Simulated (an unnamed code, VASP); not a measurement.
## One calculation of Mn2RuSe4, two programs

```
Mn Ru Se
1.0
     8.07493    0.00000    0.00000
    -4.03746    6.99309    0.00000
     0.00000    0.00000    4.54671
Mn Ru Se
2 1 4
Direct
  0.33333 0.66667 0.52395
  0.66667 0.33333 0.47605
  0.00000 0.00000 0.00000
  0.50000 0.00000 0.50000
  0.00000 0.50000 0.50000
  0.50000 0.50000 0.50000
  0.00000 0.00000 0.50000
```

Alike in both runs: functional PBE; k mesh 2 × 2 × 3; occupations gaussian, width 0.15 eV; collinear spin.

The unnamed code relaxed the structure, and its values are those at the end. VASP's run is a single point on that final structure, the one shown.

|  | VASP | unnamed code |
| --- | --- | --- |
| version | VASP 6.6.1 | unnamed code |
| potentials or method | VASP PAW PBE potentials, release 64 (Mn_pv, Ru_pv, Se) | scalar-relativistic, plane waves, PAW |
| plane-wave cutoff (eV) | 520 | 420 |
| valence electrons in the cell | 64 | 110 |

|  | VASP | unnamed code | unnamed code less VASP |
| --- | --- | --- | --- |
| gap on the k mesh at the Fermi level (eV) | none | none | - |
| pressure (GPa) | -0.3 | -0.3 | -0.06 |
| rms of the force components (eV/Å) | 0.012 | 0.014 | +0.0020 |
| net moment per atom (μB) | 1.43 | 1.43 | -0.001 |
| size of the moment on the site where the two differ most (μB) | 1.43 | 1.12 | -0.304 |

Site moments also hang on the region over which each program counts them. A gap of «none» marks a metal or a gap that the smearing closes. VASP's potentials hold 64 valence electrons a cell and the unnamed code's 110, so a difference there can come from the potentials and not from the codes.

The k mesh is coarse, so the values compare programs but aren't converged.

Run times:

|  | unnamed code | VASP |
| --- | --- | --- |
| wall time | 6.4 min | not given |
| run on | 1 thread | 1 core |
| processor | Intel Xeon at 2.5 GHz (Skylake/Cascade Lake) | AMD EPYC 9R45 (Zen 5) |
| launch command | `dft run input.yaml --threads 1 --pin off --max-ram 2560MiB --backend cpu --events-out ev --progress --plain --runs-dir out` | `mpirun -np 1 vasp_std > vasp.out` |

Each run was timed once on a host shared with other jobs, which can slow it. The unnamed code's time covers its whole relaxation, of 14 steps. The unnamed code was a development build.
